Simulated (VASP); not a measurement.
A run of VASP 6.6.1 is set up as follows.

The input INCAR:

```
SYSTEM = AlGaN2
ALGO = Normal ; EDIFF = 1E-6
ENCUT = 600 ; GGA = PE
GGA_COMPAT = .FALSE. ; ISIF = 2
ISMEAR = 0 ; ISYM = 0
LASPH = .TRUE. ; LCHARG = .FALSE.
LREAL = .FALSE. ; LWAVE = .FALSE.
NBANDS = 66 ; NELM = 120
PREC = Accurate ; SIGMA = 0.1
```

Contents of KPOINTS:

```
k-points
0
G
  3 3 3
  0 0 0
```

POSCAR

```
AlGaN2
1.0
   -1.5879136006      2.7483971580     -5.1434770268
   -1.5833069384      2.7442980761      5.1398665966
    6.3449348421      0.0014397752      0.0028415085
Ga Al N
4 4 8
Direct
    0.0002225457      0.9999051066      0.5018472660
    1.0032134950      0.9978758046      0.0008265222
    0.9162067284      0.4159051076      0.3338188408
    0.4202809299      0.9148956122      0.8348153270
    0.5020217349      0.4983050242      0.5006990872
    0.4986021213      0.4997185449      0.0012347253
    0.4191338432      0.9154074843      0.3349084270
    0.9151954235      0.4163253274      0.8343625263
    0.1150690591      0.2325010411      0.3373923975
    0.5983382327      0.7202678411      0.3312096603
    0.1086980626      0.2371327014      0.8380592582
    0.6044314174      0.7153325570      0.8304964722
    0.1954674977      0.8128579440      0.4981247509
    0.6848990686      0.3068151065      0.5042943453
    0.1916970738      0.8025716389      0.0050040417
    0.6884205910      0.3168338435     -0.0025439448
```

Potentials or basis: VASP PAW PBE potentials, release 64 (Ga_d, Al, N).

Run with:

```console
$ cat potpaw_PBE.64/Ga_d/POTCAR potpaw_PBE.64/Al/POTCAR potpaw_PBE.64/N/POTCAR > POTCAR
$ mpirun -np 1 vasp_std > vasp.out
```

Question: Estimate the pressure.

Answer: -0.3 GPa.

Question: Predict the largest force.

Answer: 0.031 eV/Å.

Question: Predict the band gap on the k mesh.

Answer: 2.77 eV.

Forces in eV/Å, atoms in the order of the input:
```
Ga  -0.003 -0.006 -0.011
Ga   0.005  0.011  0.001
Ga   0.001 -0.004 -0.011
Ga  -0.014 -0.004  0.006
Al  -0.013  0.000 -0.007
Al   0.021 -0.004  0.013
Al   0.002  0.009 -0.007
Al  -0.008 -0.024  0.013
N   -0.003  0.022  0.004
N    0.006 -0.023  0.000
N    0.011  0.028 -0.007
N   -0.004 -0.014 -0.002
N   -0.013  0.017  0.008
N    0.022 -0.016  0.003
N    0.017  0.001  0.002
N   -0.026  0.007 -0.006
```

Caveat: the k points lie up to 0.43 Å⁻¹ apart.

The PBE single point behind this (16 atoms in its input) took 4.9 min on one MPI rank of virtual AMD Turin. The host was shared with other jobs.
